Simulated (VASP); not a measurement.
Write the native input for VASP 6.6.1 that does the following.

* Task: relaxation of cell and atoms
* Functional: PBE
* Potentials or basis: VASP PAW PBE potentials, release 64 (Sm_3, In_d, O), 4f in core
* Cutoff: 600 eV
* k mesh: 14 × 12 × 10
* Occupations: gaussian, width 0.1 eV
* Spin: no spin polarisation
* Dipole correction: no
* Further INCAR settings: ALGO = Normal; EDIFF = 1e-07; IBRION = 2; EDIFFG = -0.01; NSW = 100; ISIF = 3

The structure of SmInO lies in POSCAR:

```
SmInO
1.0
    3.6008548544      0.0000000000      0.0000000000
    0.0000000000      4.2270365019      0.0000000000
    0.0000000000      0.0000000000      5.3250379118
Sm In O
1 1 1
Direct
    0.0000000000      0.0000000000      0.0000000000
    0.5000000000      0.0000000000      0.5000000000
    0.5000000000      0.5000000000      0.5000000000
```

The cell was generated, and may not be a known phase.

These files were run (other wordings do the same):

INCAR

```
SYSTEM = SmInO
PREC     = Accurate       ! precision mode
ENCUT    = 600            ! plane-wave cutoff, eV
EDIFF    = 1E-7           ! SCF threshold, eV
ISMEAR   = 0              ! smearing method
SIGMA    = 0.1            ! smearing width, eV
LREAL    = .False.        ! projectors in reciprocal space
LASPH    = .True.         ! aspherical terms in the spheres
NELM     = 200            ! most SCF steps
ALGO     = Normal         ! electronic algorithm
ISIF     = 3              ! what is computed and relaxed
LWAVE    = .False.        ! write WAVECAR
LCHARG   = .False.        ! write CHGCAR
GGA      = PE             ! functional
IBRION   = 2              ! ionic algorithm
NSW      = 100            ! ionic steps
EDIFFG   = -0.01          ! ionic threshold
GGA_COMPAT= .False.      
NELMIN   = 4            
LMAXMIX  = 6              ! l up to which the mixer works
```

KPOINTS

```
regular mesh
0
Gamma
  14 12 10
  0 0 0
```

Potentials or basis: VASP PAW PBE potentials, release 64 (Sm_3, In_d, O), 4f in core.

Command:

```console
$ cat potpaw_PBE.64/Sm_3/POTCAR potpaw_PBE.64/In_d/POTCAR potpaw_PBE.64/O/POTCAR > POTCAR
$ mpirun -np 1 vasp_std > vasp.out
```

It gave:

| Property | Result |
| --- | --- |
| Relaxed volume | 26.96 Å³/atom |
| Relaxed cell | a = 3.568 Å, b = 4.243 Å, c = 5.341 Å, α = 90.00°, β = 90.00°, γ = 90.00° |
| Space group after relaxing (to 0.1 Å) | Pmmm (No. 47) |
| Energy gained by relaxing | 0.6 meV/atom |
| Ionic steps | 7 |
| Pressure after relaxing | 0.0 GPa |
| Band gap on the k mesh | zero (bands 15 and 16 overlap by 1.36 eV) |

Caveat: spin-orbit coupling is left out, which moves the levels of the heavy elements; the 4f electrons are frozen in the core, so they carry no moment and show no levels; the run has no spin polarisation.

It took 34 min on 1 thread of Intel(R) Xeon(R) 6975P-C (Granite Rapids), with other jobs on the host, peak memory 0.8 GiB.
